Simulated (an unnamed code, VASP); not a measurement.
Al3Cu: VASP beside the unnamed code

```
CELL_PARAMETERS angstrom
2.77841 0.00000 0.00000
0.00000 2.77841 0.00000
0.00000 0.00000 7.51340
ATOMIC_POSITIONS crystal
Al 0.00000 0.00000 0.50000
Al 0.50000 0.50000 0.22612
Al 0.50000 0.50000 0.77388
Cu 0.00000 0.00000 0.00000
```

Alike in both runs: task single point; functional r2SCAN; k mesh 16 × 16 × 6; occupations gaussian, width 0.01 eV; no spin polarisation.

```csv
,VASP,unnamed code
version,VASP 6.6.1,unnamed code
potentials or method,"VASP PAW PBE potentials, release 64 (Al, Cu)","scalar-relativistic, plane waves, PAW"
plane-wave cutoff (eV),520,500
valence electrons in the cell,20,28
```

```csv
,VASP,unnamed code,unnamed code less VASP
gap on the k mesh at the Fermi level (eV),none,none,-
pressure (GPa),0.3,0.5,+0.20
"traceless stress, the component that is largest in VASP (GPa)",1.04,1.02,-0.022
rms of the force components (eV/Å),0.057,0.064,+0.0073
```

VASP's potentials were made for PBE, not for r2SCAN. Atom by atom the forces differ by 0.007 eV/Å (rms over components). A gap of «none» marks a metal or a gap that the smearing closes. VASP's potentials hold 20 valence electrons a cell and the unnamed code's 28, so a difference there can come from the potentials and not from the codes.

Run times:

|  | VASP | unnamed code |
| --- | --- | --- |
| wall time | not given | 49 s |
| run on | 1 core | 1 thread |
| processor | Intel Xeon Platinum 8259CL (Skylake/Cascade Lake) | AMD EPYC (Zen 3) |
| launch command | `mpirun -np 1 vasp_std > vasp.out` | `dft run input.yaml --threads 1 --pin off --max-ram 2560MiB --backend cpu --events-out ev --progress --plain --runs-dir out` |

Each run was timed once on a host shared with other jobs, which can slow it. A run may also have computed things that aren't shown. The unnamed code was a development build. These times show the scale of the cost.
